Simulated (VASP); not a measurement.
Write the native input for VASP 6.6.1 that does the following.

* Task: relaxation of cell and atoms
* Functional: r2SCAN
* Potentials or basis: VASP PAW PBE potentials, release 64 (Ta_pv, Se)
* Cutoff: 600 eV
* k mesh: 3 × 3 × 4
* Occupations: gaussian, width 0.1 eV
* Spin: no spin polarisation
* Dipole correction: no
* Further INCAR settings: ALGO = Normal; EDIFF = 1e-07; IBRION = 2; EDIFFG = -0.04; NSW = 90; ISIF = 3

Ta3Se:

```
Ta Se
1.0
     6.05752    0.00000    0.00000
    -3.02876    5.24597    0.00000
     0.00000    0.00000    4.86209
Ta Se
6 2
Direct
  0.83300 0.66600 0.25000
  0.16700 0.83300 0.75000
  0.33400 0.16700 0.25000
  0.16700 0.33400 0.75000
  0.83300 0.16700 0.25000
  0.66600 0.83300 0.75000
  0.33333 0.66667 0.25000
  0.66667 0.33333 0.75000
```

The input as run:

POSCAR

```
Ta3Se
1.0
    6.0575186223      0.0000000000      0.0000000000
   -3.0287593112      5.2459650108      0.0000000000
    0.0000000000      0.0000000000      4.8620933230
Ta Se
6 2
Direct
    0.8330000000      0.6660000000      0.2500000000
    0.1670000000      0.8330000000      0.7500000000
    0.3340000000      0.1670000000      0.2500000000
    0.1670000000      0.3340000000      0.7500000000
    0.8330000000      0.1670000000      0.2500000000
    0.6660000000      0.8330000000      0.7500000000
    0.3333333333      0.6666666667      0.2500000000
    0.6666666667      0.3333333333      0.7500000000
```

INCAR.step1

```
SYSTEM = Ta3Se
  PREC = Accurate
  ENCUT = 600
  ISMEAR = 0
  SIGMA = 0.1
  LREAL = .FALSE.
  LASPH = .TRUE.
  NELM = 60
  GGA = PE
  ALGO = Normal
  EDIFF = 1E-4
  LWAVE = .TRUE.
  LCHARG = .FALSE.
```

INCAR.step2

```
SYSTEM = Ta3Se
  PREC = Accurate
  ENCUT = 600
  EDIFF = 1E-7
  ISMEAR = 0
  SIGMA = 0.1
  LREAL = .FALSE.
  LASPH = .TRUE.
  NELM = 60
  ALGO = Normal
  ISIF = 3
  LWAVE = .FALSE.
  LCHARG = .FALSE.
  METAGGA = R2SCAN
  LMIXTAU = .TRUE.
  IBRION = 2
  NSW = 90
  EDIFFG = -0.04
  ISTART = 1
```

KPOINTS

```
Automatic mesh
0
G
  3 3 4
  0 0 0
```

Potentials or basis: VASP PAW PBE potentials, release 64 (Ta_pv, Se).

The run is started by

```bash
$ cat potpaw_PBE.64/Ta_pv/POTCAR potpaw_PBE.64/Se/POTCAR > POTCAR
$ cp INCAR.step1 INCAR
$ mpirun -np 1 vasp_std > vasp.out
$ cp INCAR.step2 INCAR
$ mpirun -np 1 vasp_std > vasp.out
```

Results of the run:

```json
{"Relaxed volume": "17.49 Å³/atom", "Relaxed cell": "a = 5.746 Å, b = 5.746 Å, c = 4.894 Å, α = 90.00°, β = 90.00°, γ = 120.00°", "Space group after relaxing (to 0.1 Å)": "P6_3/mmc (No. 194)", "Energy gained by relaxing": "148.7 meV/atom", "Ionic steps": "8", "Pressure after relaxing": "0.0 GPa", "Largest force after relaxing": "0.027 eV/Å", "Band gap on the k mesh": "zero (bands 39 and 40 overlap by 0.77 eV)"}
```

Caveat: the k points lie up to 0.42 Å⁻¹ apart in the final cell, too coarse for converged energies and pressures of a metal; the PAW data sets were made with another functional, which shifts forces and pressure a little; spin-orbit coupling is left out, which moves the levels of the heavy elements.

Wall time 30 min on 1 thread of Intel Xeon 8259CL, with other jobs on the host, peak memory 0.37 GiB.
